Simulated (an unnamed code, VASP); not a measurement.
# InSb3 in VASP and in the unnamed code

```
In Sb
1.0
     3.38981    1.95711    2.79555
    -3.38981    1.95711    2.79555
     0.00000   -3.91422    2.79555
In Sb
1 3
Direct
  0.50000 0.50000 0.50000
  0.00000 0.00000 0.50000
  0.50000 0.00000 0.00000
  0.00000 0.50000 0.00000
```

Alike in both runs: task relaxation of cell and atoms; functional PBE; k mesh 12 × 12 × 12; occupations gaussian, width 0.1 eV; no spin polarisation.

```csv
,VASP,unnamed code
version,VASP 6.6.1,unnamed code
potentials or method,"VASP PAW PBE potentials, release 64 (In_d, Sb)","scalar-relativistic, plane waves, PAW"
plane-wave cutoff (eV),600,420
valence electrons in the cell,28,58
```

The unnamed code gave:

| Quantity | Value |
| --- | --- |
| gap on the k mesh at the Fermi level, each at its own relaxed structure (eV) | none |
| relaxed volume (Å³/atom) | 27.90 |
| relaxed length of the cell vector where the two differ most in proportion (Å) | 4.814 |

Question: Estimate VASP's values.

Answer: gap on the k mesh at the Fermi level, each at its own relaxed structure (eV): none; relaxed volume (Å³/atom): 27.84; relaxed length of the cell vector where the two differ most in proportion (Å): 4.811.

A gap of «none» marks a metal or a gap that the smearing closes. VASP's potentials hold 28 valence electrons a cell and the unnamed code's 58, so a difference there can come from the potentials and not from the codes.

Spin-orbit coupling is off throughout.

How long it took:

|  | VASP | unnamed code |
| --- | --- | --- |
| wall time | not given | 184 s |
| run on | 1 core | 1 thread |
| processor | Intel Xeon 6975P-C (Granite Rapids) | Intel Xeon Platinum 8259CL (Skylake/Cascade Lake) |
| launch command | `mpirun -np 1 vasp_std > vasp.out` | `dft run input.yaml --threads 1 --pin off --max-ram 2560MiB --backend cpu --events-out ev --progress --plain --runs-dir out` |

Each time is that of a single run on a host shared with other jobs, which can slow it. The unnamed code's time covers its whole relaxation, of 5 steps. The unnamed code was a development build. These times show the scale of the cost.
